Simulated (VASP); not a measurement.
# SiC (F-43m) in VASP: a series of runs, part 3 of 3

VASP 6.6.1. The steps go on from the part before.

### 4 Single point, LDA (10.44 Å³/atom)

This run uses another cell than the first one, of 10.44 Å³/atom.

The input, INCAR:

```
SYSTEM = SiC
  PREC = Accurate
  ENCUT = 600
  EDIFF = 1E-6
  ISMEAR = 0
  SIGMA = 0.02
  LREAL = .FALSE.
  LASPH = .TRUE.
  NELM = 120
  ALGO = Normal
  ISIF = 2
  LWAVE = .FALSE.
  LCHARG = .FALSE.
  GGA = CA
  NBANDS = 11
  GGA_COMPAT = .FALSE.
```

The input, KPOINTS:

```
Automatic mesh
0
G
  10 10 10
  0 0 0
```

The input, POSCAR:

```
SiC
1.0
    0.0000000000      2.1859160577      2.1859160577
    2.1859160577      0.0000000000      2.1859160577
    2.1859160577      2.1859160577      0.0000000000
Si C
1 1
Direct
    0.0000000000      0.0000000000      0.0000000000
    0.2500000000      0.2500000000      0.2500000000
```

Potentials or basis: VASP PAW LDA potentials, release 64 (Si, C).

Run with:

```
$ cat potpaw_LDA.64/Si/POTCAR potpaw_LDA.64/C/POTCAR > POTCAR
$ mpirun -np 1 vasp_std > vasp.out
```

OUTCAR:

```text
SYSTEM = SiC
   PREC = Accurate
   ENCUT = 600
   EDIFF = 1E-6
   ISMEAR = 0
   LREAL = .FALSE.
   LASPH = .TRUE.
   NELM = 120
   ISIF = 2
   GGA = CA

 ion  position               nearest neighbor table
   1  0.000  0.000  0.000-   2 1.89   2 1.89   2 1.89   2 1.89
   2  0.250  0.250  0.250-   1 1.89   1 1.89   1 1.89   1 1.89

  LATTYP: Found a face centered cubic cell.
 ALAT       =     4.3718321154

  Lattice vectors:

 A1 = (   0.0000000000,   2.1859160577,   2.1859160577)
 A2 = (   2.1859160577,   0.0000000000,   2.1859160577)
 A3 = (   2.1859160577,   2.1859160577,   0.0000000000)

Analysis of symmetry for initial positions (statically):
=====================================================================
 Subroutine PRICEL returns:
 Original cell was already a primitive cell.

 Routine SETGRP: Setting up the symmetry group for a
 face centered cubic supercell.

 Subroutine GETGRP returns: Found 24 space group operations
 (whereof 24 operations were pure point group operations)
 out of a pool of 48 trial point group operations.

The static configuration has the point symmetry T_d .

Analysis of symmetry for dynamics (positions and initial velocities):
=====================================================================
 Subroutine PRICEL returns:
 Original cell was already a primitive cell.

 Routine SETGRP: Setting up the symmetry group for a
 face centered cubic supercell.

 Subroutine GETGRP returns: Found 24 space group operations
 (whereof 24 operations were pure point group operations)
 out of a pool of 48 trial point group operations.

The dynamic configuration has the point symmetry T_d .

 Subroutine INISYM returns: Found 24 space group operations
 (whereof 24 operations are pure point group operations),
 and found     1 'primitive' translations

----------------------------------------------------------------------------------------

                                     Primitive cell

  volume of cell :      20.8896

  direct lattice vectors                    reciprocal lattice vectors
     0.000000000  2.185916058  2.185916058    -0.228737054  0.228737054  0.228737054
     2.185916058  0.000000000  2.185916058     0.228737054 -0.228737054  0.228737054
     2.185916058  2.185916058  0.000000000     0.228737054  0.228737054 -0.228737054

  length of vectors
     3.091352135  3.091352135  3.091352135     0.396184200  0.396184200  0.396184200

  position of ions in fractional coordinates (direct lattice)
     0.000000000  0.000000000  0.000000000
     0.250000000  0.250000000  0.250000000

  ion indices of the primitive-cell ions
   primitive index   ion index
                 1           1
                 2           2

----------------------------------------------------------------------------------------

 KPOINTS: Automatic mesh

Automatic generation of k-mesh.
 Grid dimensions read from file:
 generate k-points for:   10   10   10

 Generating k-lattice:

  Cartesian coordinates                     Fractional coordinates (reciprocal lattice)
    -0.022873705  0.022873705  0.022873705     0.100000000  0.000000000  0.000000000
     0.022873705 -0.022873705  0.022873705     0.000000000  0.100000000  0.000000000
     0.022873705  0.022873705 -0.022873705     0.000000000  0.000000000  0.100000000

  Length of vectors
     0.039618420  0.039618420  0.039618420

  Shift w.r.t. Gamma in fractional coordinates (k-lattice)
     0.000000000  0.000000000  0.000000000

 Subroutine IBZKPT returns following result:
 ===========================================

 Found     47 irreducible k-points:

 Following reciprocal coordinates:
            Coordinates               Weight
  0.000000  0.000000  0.000000      1.000000
  0.100000  0.000000  0.000000      8.000000
  0.200000  0.000000  0.000000      8.000000
  0.300000  0.000000  0.000000      8.000000
  0.400000  0.000000  0.000000      8.000000
  0.500000  0.000000  0.000000      4.000000
[... 16 lines left out ...]
  0.300000  0.300000  0.000000      6.000000
  0.400000  0.300000  0.000000     24.000000
 [... further k-points ...]
   k-points           NKPTS =     47   k-points in BZ     NKDIM =     47   number of bands    NBANDS=     11
   number of dos      NEDOS =    301   number of ions     NIONS =      2
   total plane-waves  NPLWV =  21952
   dimension x,y,z NGX =    28 NGY =   28 NGZ =   28
   dimension x,y,z NGXF=    56 NGYF=   56 NGZF=   56
   ions per type =               1   1
   NGX,Y,Z   is equivalent  to a cutoff of  15.06, 15.06, 15.06 a.u.
   NGXF,Y,Z  is equivalent  to a cutoff of  30.12, 30.12, 30.12 a.u.
 SYSTEM =  SiC
   PREC   = accura    normal or accurate (medium, high low for compatibility)
   ISTART =      0    job   : 0-new  1-cont  2-samecut
   ICHARG =      2    charge: 1-file 2-atom 10-const
   ISPIN  =      1    spin polarized calculation?
   LNONCOLLINEAR =      F non collinear calculations
   LSORBIT =      F    spin-orbit coupling
   LASPH  =      T    aspherical Exc in radial PAW
   ENCUT  =  600.0 eV  44.10 Ry    6.64 a.u.   6.17  6.17  6.17*2*pi/ulx,y,z
   NELM   =    120;   NELMIN=  2; NELMDL= -5     # of ELM steps
   EDIFF  = 0.1E-05   stopping-criterion for ELM
   LREAL  =      F    real-space projection
   EDIFFG = 0.1E-04   stopping-criterion for IOM
   NSW    =      0    number of steps for IOM
   IBRION =     -1    ionic relax: 0-MD 1-quasi-New 2-CG
   NFREE  =      0    steps in history (QN), initial steepest desc. (CG)
   ISIF   =      2    stress and relaxation
   ISYM   =      2    0-nonsym 1-usesym 2-fastsym
   POTIM  = 0.5000    time-step for ionic-motion
   TEBEG  =    0.0;   TEEND  =   0.0 temperature during run
   PSTRESS=    0.0 pullay stress
   NELECT =       8.0000    total number of electrons
   NUPDOWN=      -1.0000    fix difference up-down
   EMIN   =  10.00;   EMAX   =-10.00  energy-range for DOS
   EFERMI =   0.00;   METHOD = LEGACY
   ISMEAR =     0;   SIGMA  =   0.02  broadening in eV -4-tet -1-fermi 0-gaus
   EFERMI_NEDOS =   21; number of points for ismear=-14 and -15
   IALGO  =     38    algorithm
   IMIX   =      4    mixing-type and parameters
     AMIX     =   0.40;   BMIX     =  1.00
     AMIX_MAG =   1.60;   BMIX_MAG =  1.00
  volume/ion in A,a.u.               =      10.44        70.49
  Fermi-wavevector in a.u.,A,eV,Ry     =   1.188853  2.246606 19.230073  1.413371
  Thomas-Fermi vector in A             =   2.324973
   LORBIT       =      0    0 simple, 1 ext, 2 COOP (PROOUT), +10 PAW based schemes
   GGA     = CA    functional components
   LHFCALC =     F    Hartree Fock is set to
   AEXX    =    0.0000 exact exchange contribution
   IVDW    =     0    specifies the selected vdW correction
   LEPSILON=     F    determine dielectric tensor
   LRPA    =     F    only Hartree local field effects (RPA)
 non-spin polarized calculation
 Gauss-broadening in eV      SIGMA  =   0.02
  energy-cutoff  :      600.00
  volume of cell :       20.89
 maximum number of plane-waves:       725
 NGX is ok and might be reduce to    28

 number of electron       8.0000000 magnetization

 Free energy of the ion-electron system (eV)
  ---------------------------------------------------
  ext. energy  EPLUGINS =         0.00000000
  ---------------------------------------------------
  free energy    TOTEN  =       -16.63381759 eV

  energy without entropy =      -16.63381759  energy(sigma->0) =      -16.63381759

 E-fermi :   8.0809     XC(G=0): -11.5162

 val. band max:        7.9527659017   @ k =   0.0000   0.0000   0.0000
 cond. band min:       9.2661658295   @ k =   0.5000   0.5000   0.0000
 fundamental gap:      1.3133999278
 Fermi energy:         8.0808761604

 k-point     1 :       0.0000    0.0000    0.0000
  band No.  band energies     occupation
      1      -7.2885      2.00000
      2       7.9528      2.00000
      3       7.9528      2.00000
      4       7.9528      2.00000
      5      14.1323      0.00000
      6      15.0807      0.00000
      7      15.0807      0.00000
      8      15.0807      0.00000
      9      22.3586      0.00000
     10      22.3586      0.00000
     11      23.9768      0.00000
[... 309 lines left out ...]
 k-point    24 :       0.4000    0.3000    0.0000
  band No.  band energies     occupation
      1      -4.1506      2.00000
      2       2.4283      2.00000
      3       4.8061      2.00000
      4       5.3353      2.00000
      5      10.7482      0.00000
      6      13.4154      0.00000
      7      19.3347      0.00000
      8      19.6414      0.00000
      9      21.4248      0.00000
     10      25.8305      0.00000
     11      28.9167      0.00000

 [... further k-points ...]
[... 5 lines left out ...]
  --------------------------------------------------------------------------------------
  -------------------------------------------------------------------------------------
  Total       -0.8028627     -0.8028627     -0.8028627      0.0000000      0.0000000      0.0000000
  in kB      -61.5774128    -61.5774128    -61.5774128      0.0000000      0.0000000      0.0000000
  external PRESSURE =     -61.5774128 kB  Pullay stress =       0.0000000 kB

 VOLUME and BASIS-vectors are now :
 -----------------------------------------------------------------------------
  energy-cutoff  :      600.00
  volume of cell :       20.89
      direct lattice vectors                 reciprocal lattice vectors
     0.000000000  2.185916058  2.185916058    -0.228737054  0.228737054  0.228737054
     2.185916058  0.000000000  2.185916058     0.228737054 -0.228737054  0.228737054
     2.185916058  2.185916058  0.000000000     0.228737054  0.228737054 -0.228737054

 POSITION                                       TOTAL-FORCE (eV/Angst)
 -----------------------------------------------------------------------------------
      0.00000      0.00000      0.00000        -0.000000     -0.000000     -0.000000
      1.09296      1.09296      1.09296         0.000000      0.000000      0.000000
 -----------------------------------------------------------------------------------
    total drift:                               -0.000000     -0.000000     -0.000000

  FREE ENERGIE OF THE ION-ELECTRON SYSTEM (eV)
  ---------------------------------------------------
  free  energy   TOTEN  =       -16.6338175925 eV

  energy  without entropy=      -16.6338175925  energy(sigma->0) =      -16.63381759
```

OSZICAR:

```text
N       E                     dE             d eps       ncg     rms          rms(c)
DAV:   1     0.355247560086E+01    0.35525E+01   -0.42633E+03  1074   0.694E+02
DAV:   2    -0.179220468048E+02   -0.21475E+02   -0.20752E+02  1303   0.116E+02
DAV:   3    -0.186350327678E+02   -0.71299E+00   -0.71099E+00  1286   0.176E+01
DAV:   4    -0.186383953103E+02   -0.33625E-02   -0.33623E-02  1184   0.152E+00
DAV:   5    -0.186384121528E+02   -0.16843E-04   -0.16842E-04  1271   0.989E-02    0.895E+00
DAV:   6    -0.167200447367E+02    0.19184E+01   -0.71918E+00  1151   0.118E+01    0.393E+00
DAV:   7    -0.166548961983E+02    0.65149E-01   -0.37056E-01  1229   0.354E+00    0.176E+00
DAV:   8    -0.166342505270E+02    0.20646E-01   -0.26392E-02  1193   0.978E-01    0.181E-01
DAV:   9    -0.166338011102E+02    0.44942E-03   -0.21109E-03  1289   0.245E-01    0.973E-02
DAV:  10    -0.166338173378E+02   -0.16228E-04   -0.13696E-04  1151   0.724E-02    0.325E-02
DAV:  11    -0.166338175925E+02   -0.25479E-06   -0.52143E-06  1247   0.134E-02
   1 F= -.16633818E+02 E0= -.16633818E+02  d E =-.513043E-22
```

stdout:

```text
POSCAR found type information on POSCAR SiC
 POSCAR found :  2 types and       2 ions
 scaLAPACK will be used
 LDA part: xc-table for (Slater(with rela. corr.)+CA(PZ))
 , standard interpolation
 POSCAR, INCAR and KPOINTS ok, starting setup
 FFT: planning ... GRIDC
 FFT: planning ... GRID_SOFT
 FFT: planning ... GRID
 WAVECAR not read
 entering main loop
```

Run time: 9.6 s. Hardware: 1 thread of Intel Xeon 8481C, shared host; peak memory 0.14 GiB.

What came out:

- Free energy: -16.6338 eV
- Pressure: -6.2 GPa
- Band gap on the k mesh: 1.31 eV (least direct gap 4.49 eV)

Caveat: the cell stands under tension. A k mesh can miss the band edges.

### 5 Summary

| task | cell | k mesh | smearing | gap on the mesh (eV) | pressure (GPa) |
| --- | --- | --- | --- | --- | --- |
| relaxation of cell and atoms | relaxed from a = 3.082 Å, angles 60.0°, 2 atoms | 10 × 10 × 10 | gaussian 0.02 eV | 1.29 | 0.0 |
| single point | a = 3.082 Å, angles 60.0°, 2 atoms | 8 × 8 × 8 | gaussian 0.1 eV | 1.30 | -4.2 |
| single point | a = 3.091 Å, angles 60.0°, 2 atoms | 10 × 10 × 10 | gaussian 0.02 eV | 1.31 | -6.2 |

Alike in all rows: level LDA; potentials or basis VASP PAW LDA potentials, release 64 (Si, C); no spin polarisation; cutoff (eV) 600.

Caveats: the cell stands under tension (at least some runs).

Absolute energies hang on the potentials; compare differences alone.
